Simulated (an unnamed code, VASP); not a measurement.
## One calculation of AlGaN2, two programs

```
Al Ga N
1.0
     3.11912    0.00005    0.00000
    -1.55952    2.70118   -0.00001
     0.00001   -0.00001    5.05256
Al Ga N
1 1 2
Cartesian
  0.0000 0.0000 5.0500
  1.5596 0.9004 2.5122
  1.5595 0.9004 0.5704
  0.0001 0.0000 3.1669
```

Change from the starting cell: atom 3 moved 0.15 Å; relaxed back.

Alike in both runs: functional LDA; k mesh 12 × 12 × 4; occupations gaussian, width 0.05 eV; no spin polarisation.

The unnamed code relaxed the structure, and its values are those at the end. VASP's run is a single point on that final structure, the one shown.

|  | VASP | unnamed code |
| --- | --- | --- |
| version | VASP 6.6.1 | unnamed code |
| potentials or method | VASP PAW LDA potentials, release 64 (Al, Ga_d, N) | scalar-relativistic, plane waves, PAW |
| plane-wave cutoff (eV) | 600 | 420 |
| valence electrons in the cell | 26 | 26 |

```tsv
	VASP	unnamed code	unnamed code less VASP
gap on the k mesh at the Fermi level (eV)	3.10	3.09	-0.011
least direct gap on the mesh (eV)	3.10	3.09	-0.011
pressure (GPa)	0.9	0.0	-0.85
rms of the force components (eV/Å)	0.013	0.003	-0.0099
```

LDA's correlation is that of Perdew and Zunger in VASP and of Perdew and Wang (1992) in the unnamed code.

Cost of the runs:

- unnamed code: 59 s of wall time on 2 threads of an Intel Xeon Platinum 8259CL (Skylake/Cascade Lake), started by `dft run input.yaml --threads 2 --pin off --max-ram 5120MiB --backend cpu --events-out ev --progress --plain --runs-dir out`.

Each time is that of a single run on a host shared with other jobs, which can slow it. The unnamed code's time covers its whole relaxation, of 6 steps. The unnamed code was a development build. These times show the scale of the cost.
